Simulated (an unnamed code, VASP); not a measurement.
# Sr in VASP and in the unnamed code

POSCAR

```
Sr
1.0
   -3.7740510148      3.7740510148      2.0588144955
    3.7740510148     -3.7740510148      2.0588144955
    3.7740510148      3.7740510148     -2.0588144955
Sr
2
Direct
    0.0000000000      0.0000000000      0.0000000000
    0.7500000000      0.2500000000      0.5000000000
```

Contents of INCAR.step1:

```
ALGO = Normal
EDIFF = 1E-5
ENCUT = 550
GGA = PE
GGA_COMPAT = F
ISMEAR = 0
LASPH = T
LCHARG = F
LREAL = F
LWAVE = T
NBANDS = 17
NELM = 120
PREC = Accurate
SIGMA = 0.1
```

INCAR.step2

```
ALGO = Normal
EDIFF = 1E-6
ENCUT = 550
GGA_COMPAT = F
ISIF = 2
ISMEAR = 0
ISTART = 1
LASPH = T
LCHARG = F
LMIXTAU = T
LREAL = F
LWAVE = F
METAGGA = R2SCAN
NBANDS = 17
NELM = 120
PREC = Accurate
SIGMA = 0.1
```

File KPOINTS:

```
k-points
0
Gamma
  6 6 6
```

Input for the unnamed code:

```yaml
crystal:
  lattice:
    - [-3.7740510148, 3.7740510148, 2.0588144955]
    - [3.7740510148, -3.7740510148, 2.0588144955]
    - [3.7740510148, 3.7740510148, -2.0588144955]
  atoms:
    - { symbol: Sr, position: [0.0, 0.0, 0.0] }
    - { symbol: Sr, position: [0.75, 0.25, 0.5] }
basis:
  ecutwfc: 500
kpoints:
  mp_grid: { grid: [6, 6, 6] }
hamiltonian:
  xc: r2scan
scf:
  occupations: { method: gaussian, width: 0.1 }
  lower_state_search: "off"
output:
  forces: true
  stress: true
  eigenvalues: true
```

Alike in both runs: task single point; functional r2SCAN; k mesh 6 × 6 × 6; occupations gaussian, width 0.1 eV; no spin polarisation.

```csv
,VASP,unnamed code
version,VASP 6.6.1,unnamed code
potentials or method,"VASP PAW PBE potentials, release 64 (Sr_sv)","scalar-relativistic, plane waves, PAW"
plane-wave cutoff (eV),550,500
valence electrons in the cell,20,20
```

```csv
,VASP,unnamed code,unnamed code less VASP
gap on the k mesh at the Fermi level (eV),none,none,-
pressure (GPa),-0.5,-0.5,-0.01
```

VASP's potentials were made for PBE, not for r2SCAN. A gap of «none» marks a metal or a gap that the smearing closes. With one functional, cell and mesh, what is left measures potentials, basis and numerics.
